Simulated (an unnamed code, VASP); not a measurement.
## Si: VASP beside the unnamed code

```
Si
1.0
     3.79317    0.00000    0.00000
    -1.89658    3.28498    0.00000
     0.00000    0.00000    6.38273
Si
4
Direct
  0.33333 0.66667 0.00100
  0.66667 0.33333 0.50100
  0.33333 0.66667 0.37300
  0.66667 0.33333 0.87300
```

Change from the starting cell: strained cell.

Alike in both runs: task relaxation of the atoms; functional LDA; k mesh 9 × 9 × 6; occupations gaussian, width 0.02 eV; no spin polarisation.

```csv
,VASP,unnamed code
version,VASP 6.6.1,unnamed code
potentials or method,"VASP PAW LDA potentials, release 64 (Si), cutoff 450 eV","scalar-relativistic, plane waves, PAW"
valence electrons in the cell,16,16
```

```csv
,VASP,unnamed code,unnamed code less VASP
"gap on the k mesh at the Fermi level, each at its own relaxed structure (eV)",0.38,0.38,+0.004
```

LDA's correlation is that of Perdew and Zunger in VASP and of Perdew and Wang (1992) in the unnamed code. The unnamed code's warnings: stress scf threshold loose.

Cost of the runs:

|  | VASP | unnamed code |
| --- | --- | --- |
| wall time | not given | 2 s |
| run on | 1 core | 4 threads |
| processor | Intel Xeon 8259CL | Arm Neoverse V2 |
| launch command | `mpirun -np 1 vasp_std > vasp.out` | `dft run input.yaml --threads 4 --pin off --max-ram 10240MiB --backend cpu --events-out ev --progress --plain --runs-dir out` |

Each run was timed once on a shared host, so it is rough. The unnamed code's time covers its whole relaxation, of 3 steps. The unnamed code was a development build. These times show the scale of the cost.
